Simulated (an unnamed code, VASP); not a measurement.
**BN in VASP and in the unnamed code**

```xyz
2
Lattice="0.0000 1.7900 1.7900 1.7900 0.0000 1.7900 1.7900 1.7900 0.0000" Properties=species:S:1:pos:R:3 pbc="T T T"
B     0.0000    0.0000    0.0000
N     0.8950    0.8950    0.8950
```

Alike in both runs: functional LDA; k mesh 12 × 12 × 12; occupations gaussian, width 0.02 eV; no spin polarisation.

The unnamed code relaxed the structure, and its values are those at the end. VASP's run is a single point on that final structure, the one shown.

|  | VASP | unnamed code |
| --- | --- | --- |
| version | VASP 6.6.1 | unnamed code |
| potentials or method | VASP PAW LDA potentials, release 64 (B, N), cutoff 520 eV | scalar-relativistic, plane waves, PAW |
| valence electrons in the cell | 8 | 8 |

The unnamed code gave:

```
gap on the k mesh at the Fermi level (eV) : 4.39
least direct gap on the mesh (eV)         : 8.83
pressure (GPa)                            : 0.0
```

Q: What did VASP give for the same quantities?

A: gap on the k mesh at the Fermi level (eV): 4.38; least direct gap on the mesh (eV): 8.82; pressure (GPa): 1.2.

LDA's correlation is that of Perdew and Zunger in VASP and of Perdew and Wang (1992) in the unnamed code.

Time and hardware:

|  | VASP | unnamed code |
| --- | --- | --- |
| wall time | not given | 2.4 s |
| run on | 1 core | 2 threads |
| processor | Intel Xeon Platinum 8488C (Sapphire Rapids) | Intel Xeon 6975P-C (Granite Rapids) |
| launch command | `mpirun -np 1 vasp_std > vasp.out` | `dft run input.yaml --threads 2 --pin off --max-ram 6144MiB --backend cpu --events-out ev --progress --plain --runs-dir out` |

Each run was timed once on a host shared with other jobs, which can slow it. The unnamed code's time covers its whole relaxation, of 4 steps. The unnamed code was a development build.
